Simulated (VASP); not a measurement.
A run of VASP 6.6.1 is set up as follows.

The input INCAR:

```
PREC = Accurate ; ENCUT = 400
EDIFF = 1E-6 ; ISMEAR = 0
SIGMA = 0.04 ; LREAL = False
LASPH = True ; NELM = 120
ALGO = Normal ; ISIF = 2
LWAVE = False ; LCHARG = False
LDIPOL = True ; IDIPOL = 3
DIPOL = 0.5 0.5 0.490 ; GGA = PE
NBANDS = 24 ; GGA_COMPAT = False
NELMDL = -8
```

KPOINTS

```
Automatic mesh
0
Gamma
  12 12 1
```

File POSCAR:

```
As2PtSe2
1.0
    3.6216357247      0.0000000000      0.0000000000
   -1.8108178623      3.1364285408      0.0000000000
    0.0000000000      0.0000000000     22.2200000000
Se Pt As
2 1 2
Direct
    0.3333333333      0.6666666667      0.3346124267
    0.6666666667      0.3333333333      0.4570701292
    0.0000000000      0.0000000000      0.3959262434
    0.0000000000      0.0000000000      0.6013613977
    0.6666666667      0.3333333333      0.6624249426
```

Potentials or basis: VASP PAW PBE potentials, release 64 (Se, Pt, As).

Run with:

```bash
$ cat potpaw_PBE.64/Se/POTCAR potpaw_PBE.64/Pt/POTCAR potpaw_PBE.64/As/POTCAR > POTCAR
$ mpirun -np 1 vasp_std > vasp.out
```

Problem. Predict the largest force.

Solution. 0.485 eV/Å.

Problem. What does it give for the band gap on the k mesh?

Solution. 0.87 eV (least direct gap 1.30 eV).

Forces in eV/Å, atoms in the order of the input:
```
Se   0.000  0.000 -0.272
Se   0.000  0.000  0.200
Pt   0.000  0.000 -0.016
As   0.000  0.000 -0.397
As   0.000  0.000  0.485
```

Caveat: spin-orbit coupling is left out, which moves the levels of the heavy elements.

Timing: the PBE single point behind this (5 atoms in its input) took 2.4 min (wall time) on one MPI rank of Intel Xeon (Emerald Rapids). The host was shared with other jobs.
